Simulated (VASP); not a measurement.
# TaIn4 (Pm-3m) in VASP: single point with PBE

Aim: the single point of TaIn4 with PBE.

Program: VASP 6.6.1. These are calculated values, not measurements. Logs are shortened: lines on timing, memory, paths and dates and some standing lists are left out, and cuts for length are marked.

**1. The cell of the first run**

The structure is cubic, space group Pm-3m (No. 221). The conventional cell has a = 5.476 Å, b = 5.476 Å, c = 5.476 Å, α = 90.00°, β = 90.00°, γ = 90.00°. Ta (site symmetry m-3m) has 6 In at 2.74 Å within 3.6 Å. In (site symmetry 4/mmm) has 2 Ta at 2.74 Å within 3.6 Å. Within 5.1 Å of In (site symmetry m-3m) lie 12 In at 3.87 Å and 8 Ta at 4.74 Å.

The cell was generated, and may not be a known phase.

**2. Single point, PBE**

Input file INCAR:

```
SYSTEM = TaIn4
PREC     = Accurate       ! precision mode
ENCUT    = 500            ! plane-wave cutoff, eV
EDIFF    = 1E-6           ! SCF threshold, eV
ISMEAR   = 0              ! smearing method
SIGMA    = 0.2            ! smearing width, eV
LREAL    = .False.        ! projectors in reciprocal space
LASPH    = .True.         ! aspherical terms in the spheres
NELM     = 120            ! most SCF steps
ALGO     = Normal         ! electronic algorithm
ISIF     = 2              ! what is computed and relaxed
LWAVE    = .False.        ! write WAVECAR
LCHARG   = .False.        ! write CHGCAR
GGA      = PE             ! functional
NBANDS   = 40             ! bands
GGA_COMPAT= .False.
```

Input file KPOINTS:

```
regular mesh
0
Gamma
  3 3 3
  0 0 0
```

Input file POSCAR:

```
TaIn4
1.0
    5.4757069890      0.0000000000      0.0000000000
    0.0000000000      5.4757069890      0.0000000000
    0.0000000000      0.0000000000      5.4757069890
Ta In
1 4
Direct
    0.5000000000      0.5000000000      0.5000000000
    0.0000000000      0.5000000000      0.5000000000
    0.5000000000      0.0000000000      0.5000000000
    0.5000000000      0.5000000000      0.0000000000
    0.0000000000      0.0000000000      0.0000000000
```

Potentials or basis: VASP PAW PBE potentials, release 64 (Ta_pv, In_d).

On the command line:

```console
cat potpaw_PBE.64/Ta_pv/POTCAR potpaw_PBE.64/In_d/POTCAR > POTCAR
mpirun -np 1 vasp_std > vasp.out
```

OUTCAR:

```text
SYSTEM = TaIn4
   PREC = Accurate
   ENCUT = 500
   EDIFF = 1E-6
   ISMEAR = 0
   LREAL = .False.
   LASPH = .True.
   NELM = 120
   ISIF = 2
   GGA = PE

 ion  position               nearest neighbor table
   1  0.500  0.500  0.500-   2 2.74   3 2.74   4 2.74   4 2.74   3 2.74   2 2.74
   2  0.000  0.500  0.500-   1 2.74   1 2.74   4 3.87   5 3.87   4 3.87   5 3.87   3 3.87   5 3.87
                             5 3.87   3 3.87   3 3.87   4 3.87   4 3.87   3 3.87
   3  0.500  0.000  0.500-   1 2.74   1 2.74   4 3.87   5 3.87   4 3.87   5 3.87   2 3.87   2 3.87
                             4 3.87   4 3.87   2 3.87   5 3.87   5 3.87   2 3.87
   4  0.500  0.500  0.000-   1 2.74   1 2.74   3 3.87   5 3.87   2 3.87   2 3.87   3 3.87   3 3.87
                             5 3.87   3 3.87   2 3.87   5 3.87   2 3.87   5 3.87
   5  0.000  0.000  0.000-   2 3.87   3 3.87   4 3.87   2 3.87   3 3.87   2 3.87   4 3.87   2 3.87
                             3 3.87   4 3.87   3 3.87   4 3.87

  LATTYP: Found a simple cubic cell.
 ALAT       =     5.4757069890

  Lattice vectors:

 A1 = (   5.4757069890,   0.0000000000,   0.0000000000)
 A2 = (   0.0000000000,   5.4757069890,   0.0000000000)
 A3 = (   0.0000000000,   0.0000000000,   5.4757069890)

Analysis of symmetry for initial positions (statically):
=====================================================================
 Subroutine PRICEL returns:
 Original cell was already a primitive cell.

 Routine SETGRP: Setting up the symmetry group for a
 simple cubic supercell.

 Subroutine GETGRP returns: Found 48 space group operations
 (whereof 48 operations were pure point group operations)
 out of a pool of 48 trial point group operations.

The static configuration has the point symmetry O_h .

Analysis of symmetry for dynamics (positions and initial velocities):
=====================================================================
 Subroutine PRICEL returns:
 Original cell was already a primitive cell.

 Routine SETGRP: Setting up the symmetry group for a
 simple cubic supercell.

 Subroutine GETGRP returns: Found 48 space group operations
 (whereof 48 operations were pure point group operations)
 out of a pool of 48 trial point group operations.

The dynamic configuration has the point symmetry O_h .

 Subroutine INISYM returns: Found 48 space group operations
 (whereof 48 operations are pure point group operations),
 and found     1 'primitive' translations

[... 75 lines left out ...]
   LSORBIT =      F    spin-orbit coupling
   LASPH  =      T    aspherical Exc in radial PAW
   ENCUT  =  500.0 eV  36.75 Ry    6.06 a.u.   9.98  9.98  9.98*2*pi/ulx,y,z
   NELM   =    120;   NELMIN=  2; NELMDL= -5     # of ELM steps
   EDIFF  = 0.1E-05   stopping-criterion for ELM
   LREAL  =      F    real-space projection
[... 7 lines left out ...]
   TEBEG  =    0.0;   TEEND  =   0.0 temperature during run
   PSTRESS=    0.0 pullay stress
   NELECT =      63.0000    total number of electrons
   NUPDOWN=      -1.0000    fix difference up-down
   EMIN   =  10.00;   EMAX   =-10.00  energy-range for DOS
   EFERMI =   0.00;   METHOD = LEGACY
   ISMEAR =     0;   SIGMA  =   0.20  broadening in eV -4-tet -1-fermi 0-gaus
   EFERMI_NEDOS =   21; number of points for ismear=-14 and -15
   IALGO  =     38    algorithm
   IMIX   =      4    mixing-type and parameters
     AMIX     =   0.40;   BMIX     =  1.00
     AMIX_MAG =   1.60;   BMIX_MAG =  1.00
  volume/ion in A,a.u.               =      32.84       221.59
  Fermi-wavevector in a.u.,A,eV,Ry     =   1.189638  2.248090 19.255488  1.415238
  Thomas-Fermi vector in A             =   2.325741
   LORBIT       =      0    0 simple, 1 ext, 2 COOP (PROOUT), +10 PAW based schemes
   GGA     = PE    functional components
   LHFCALC =     F    Hartree Fock is set to
   AEXX    =    0.0000 exact exchange contribution
   IVDW    =     0    specifies the selected vdW correction
   LEPSILON=     F    determine dielectric tensor
   LRPA    =     F    only Hartree local field effects (RPA)
 non-spin polarized calculation
 Gauss-broadening in eV      SIGMA  =   0.20
  energy-cutoff  :      500.00
  volume of cell :      164.18
 maximum number of plane-waves:      4197
 NGX is ok and might be reduce to    40

 number of electron      62.9999974 magnetization

 Free energy of the ion-electron system (eV)
  ---------------------------------------------------
  ext. energy  EPLUGINS =         0.00000000
  ---------------------------------------------------
  free energy    TOTEN  =       -19.29239124 eV

  energy without entropy =      -19.23746314  energy(sigma->0) =      -19.26492719

 E-fermi :   4.0632     XC(G=0):  -9.0895

 val. band max:        3.7367272790   @ k =   0.3333   0.3333   0.3333
 cond. band min:       4.1047719145   @ k =   0.3333   0.3333   0.0000
 fundamental gap:      0.3680446355
 Fermi energy:         4.0631721401

 k-point     1 :       0.0000    0.0000    0.0000
  band No.  band energies     occupation
      1     -29.8703      2.00000
      2     -29.8703      2.00000
      3     -29.8703      2.00000
      4     -10.2384      2.00000
      5     -10.2384      2.00000
      6     -10.2384      2.00000
[... 161 lines left out ...]
     39       8.8662      0.00000
     40       9.0328      0.00000

------------------------ aborting loop because EDIFF is reached ----------------------------------------

  FORCE on cell =-STRESS in cart. coord.  units (eV):
  Direction    XX          YY          ZZ          XY          YZ          ZX
  --------------------------------------------------------------------------------------
  -------------------------------------------------------------------------------------
  Total        0.2686947      0.2686947      0.2686947      0.0000000      0.0000000     -0.0000000
  in kB        2.6220992      2.6220992      2.6220992      0.0000000      0.0000000     -0.0000000
  external PRESSURE =       2.6220992 kB  Pullay stress =       0.0000000 kB

 VOLUME and BASIS-vectors are now :
 -----------------------------------------------------------------------------
  energy-cutoff  :      500.00
  volume of cell :      164.18
      direct lattice vectors                 reciprocal lattice vectors
     5.475706989  0.000000000  0.000000000     0.182624819  0.000000000  0.000000000
     0.000000000  5.475706989  0.000000000     0.000000000  0.182624819  0.000000000
     0.000000000  0.000000000  5.475706989     0.000000000  0.000000000  0.182624819

 POSITION                                       TOTAL-FORCE (eV/Angst)
 -----------------------------------------------------------------------------------
      2.73785      2.73785      2.73785         0.000000      0.000000      0.000000
      0.00000      2.73785      2.73785         0.000000      0.000000      0.000000
      2.73785      0.00000      2.73785         0.000000      0.000000      0.000000
      2.73785      2.73785      0.00000         0.000000      0.000000      0.000000
      0.00000      0.00000      0.00000         0.000000      0.000000      0.000000
 -----------------------------------------------------------------------------------
    total drift:                               -0.000000     -0.000000     -0.000000

  FREE ENERGIE OF THE ION-ELECTRON SYSTEM (eV)
  ---------------------------------------------------
  free  energy   TOTEN  =       -19.2923912418 eV

  energy  without entropy=      -19.2374631399  energy(sigma->0) =      -19.26492719
```

OSZICAR:

```text
N       E                     dE             d eps       ncg     rms          rms(c)
DAV:   1     0.633990895413E+03    0.63399E+03   -0.29932E+04   320   0.184E+03
DAV:   2     0.484559022542E+02   -0.58553E+03   -0.57306E+03   320   0.495E+02
DAV:   3    -0.161905769655E+02   -0.64646E+02   -0.60616E+02   400   0.180E+02
DAV:   4    -0.198691365431E+02   -0.36786E+01   -0.36478E+01   408   0.439E+01
DAV:   5    -0.200013780706E+02   -0.13224E+00   -0.13223E+00   472   0.788E+00    0.103E+01
DAV:   6    -0.194504438029E+02    0.55093E+00   -0.44705E-01   368   0.623E+00    0.571E+00
DAV:   7    -0.192988478372E+02    0.15160E+00   -0.57999E-01   368   0.798E+00    0.978E-01
DAV:   8    -0.192908948217E+02    0.79530E-02   -0.89200E-02   392   0.235E+00    0.615E-01
DAV:   9    -0.192919505761E+02   -0.10558E-02   -0.14794E-02   400   0.986E-01    0.373E-01
DAV:  10    -0.192923403269E+02   -0.38975E-03   -0.15084E-03   424   0.256E-01    0.183E-01
DAV:  11    -0.192924075961E+02   -0.67269E-04   -0.43812E-04   448   0.198E-01    0.458E-02
DAV:  12    -0.192923942996E+02    0.13296E-04   -0.42590E-05   400   0.710E-02    0.176E-02
DAV:  13    -0.192923911971E+02    0.31025E-05   -0.16789E-05   376   0.265E-02    0.770E-03
DAV:  14    -0.192923912418E+02   -0.44659E-07   -0.12808E-06   304   0.788E-03
   1 F= -.19292391E+02 E0= -.19264927E+02  d E =-.549281E-01
```

stdout:

```text
POSCAR found type information on POSCAR TaIn
 POSCAR found :  2 types and       5 ions
 scaLAPACK will be used
 LDA part: xc-table for (Slater+PW92), standard interpolation
 POSCAR, INCAR and KPOINTS ok, starting setup
 FFT: planning ... GRIDC
 FFT: planning ... GRID_SOFT
 FFT: planning ... GRID
 WAVECAR not read
 entering main loop
```

Wall time 41 s (1 thread of Intel Xeon 8481C, shared host); peak memory 0.24 GiB.

Results:

| Property | Result |
| --- | --- |
| Free energy | -19.2924 eV |
| Pressure | 0.3 GPa |
| Band gap on the k mesh | zero (an odd number of electrons rules out a gap without spin polarisation) |

Caveat: the k points lie up to 0.38 Å⁻¹ apart, too coarse for converged energies and pressures of a metal; spin-orbit coupling is left out, which moves the levels of the heavy elements.

The gap in the log of VASP goes by the Fermi energy; the results here count the filled bands.